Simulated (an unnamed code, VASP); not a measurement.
**One calculation of ZrS2, two programs**

```
CELL_PARAMETERS angstrom
3.69100 0.00000 0.00000
-1.84550 3.19650 0.00000
0.00000 0.00000 6.15728
ATOMIC_POSITIONS crystal
Zr 0.00000 0.00000 0.00000
S 0.66667 0.33333 0.76433
S 0.33333 0.66667 0.23567
```

Change from the starting cell: strain along c alone, the other axes held, atoms relaxed: +1.0 %.

Alike in both runs: task relaxation of the atoms; functional r2SCAN; k mesh 12 × 12 × 6; occupations gaussian, width 0.02 eV; no spin polarisation.

```csv
,VASP,unnamed code
version,VASP 6.6.1,unnamed code
potentials or method,"VASP PAW PBE potentials, release 64 (Zr_sv, S)","scalar-relativistic, plane waves, PAW"
plane-wave cutoff (eV),500,500
valence electrons in the cell,24,24
```

|  | VASP | unnamed code | unnamed code less VASP |
| --- | --- | --- | --- |
| gap on the k mesh at the Fermi level, each at its own relaxed structure (eV) | 1.40 | 1.40 | -0.001 |

VASP's potentials were made for PBE, not for r2SCAN. The unnamed code's warnings: stress scf threshold loose.

Run times:

|  | VASP | unnamed code |
| --- | --- | --- |
| wall time | not given | 53 s |
| run on | 4 cores (one MPI rank each) | 1 thread |
| processor | Intel Xeon Platinum 8259CL (Skylake/Cascade Lake) | Arm Neoverse V1 |
| launch command | `mpirun -np 4 vasp_std > vasp.out` | `dft run input.yaml --threads 1 --pin off --max-ram 2560MiB --backend cpu --events-out ev --progress --plain --runs-dir out` |

Each run was timed once on a shared host, so it is rough. The unnamed code's time covers its whole relaxation, of 3 steps. The unnamed code was a development build. These times show the scale of the cost.
